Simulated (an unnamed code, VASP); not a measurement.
## Two plane-wave programs on Sn

INCAR

```
PREC = Accurate
ENCUT = 520
EDIFF = 1E-6
ISMEAR = 0
SIGMA = 0.15
LREAL = False
LASPH = True
NELM = 80
ALGO = Fast
ISIF = 2
LWAVE = False
LCHARG = False
GGA = PE
NBANDS = 21
```

KPOINTS

```
Automatic mesh
0
Gamma
  12 12 12
```

File POSCAR:

```
Sn
1.0
    0.0000000000      3.1969160000      3.2456000000
    3.2456000000      0.0000000000      3.2456000000
    3.2456000000      3.1969160000      0.0000000000
Sn
2
Direct
    0.5000000000      0.5000000000      0.5000000000
    0.7500000000      0.7500000000      0.7500000000
```

Input for the unnamed code:

```yaml
crystal:
  lattice:
    - [0.0, 3.196916, 3.2456]
    - [3.2456, 0.0, 3.2456]
    - [3.2456, 3.196916, 0.0]
  atoms:
    - { symbol: Sn, position: [0.5, 0.5, 0.5] }
    - { symbol: Sn, position: [0.75, 0.75, 0.75] }
basis:
  ecutwfc: 420
kpoints:
  mp_grid: { grid: [12, 12, 12] }
hamiltonian:
  xc: pbe
scf:
  occupations: { method: gaussian, width: 0.15 }
output:
  forces: true
  stress: true
  eigenvalues: true
```

Change from the starting cell: strain -0.0150 x Voigt [0, 1, 0, 0, 0, 0], atoms carried along.

Alike in both runs: task single point; functional PBE; k mesh 12 × 12 × 12; occupations gaussian, width 0.15 eV; no spin polarisation.

|  | VASP | unnamed code |
| --- | --- | --- |
| version | VASP 6.6.1 | unnamed code |
| potentials or method | VASP PAW PBE potentials, release 64 (Sn_d) | scalar-relativistic, plane waves, PAW |
| plane-wave cutoff (eV) | 520 | 420 |
| valence electrons in the cell | 28 | 28 |

|  | VASP | unnamed code | unnamed code less VASP |
| --- | --- | --- | --- |
| gap on the k mesh at the Fermi level (eV) | none | none | - |
| pressure (GPa) | 3.9 | 4.0 | +0.08 |
| traceless stress, the component that is largest in VASP (GPa) | 0.28 | 0.28 | -0.001 |

A gap of «none» marks a metal or a gap that the smearing closes. The functional is the same, so the differences come from potentials, cutoffs and numerics.

Cost of the runs:

|  | unnamed code | VASP |
| --- | --- | --- |
| wall time | 5 s | not given |
| run on | 1 thread | 1 core |
| processor | Intel Xeon 6975P-C (Granite Rapids) | AMD EPYC 9R45 (Zen 5) |
| launch command | `dft run input.yaml --threads 1 --pin off --max-ram 2560MiB --backend cpu --events-out ev --progress --plain --runs-dir out` | `mpirun -np 1 vasp_std > vasp.out` |

Each run was timed once on a shared host, so it is rough. A time includes anything else that the run computed. The unnamed code was a development build.
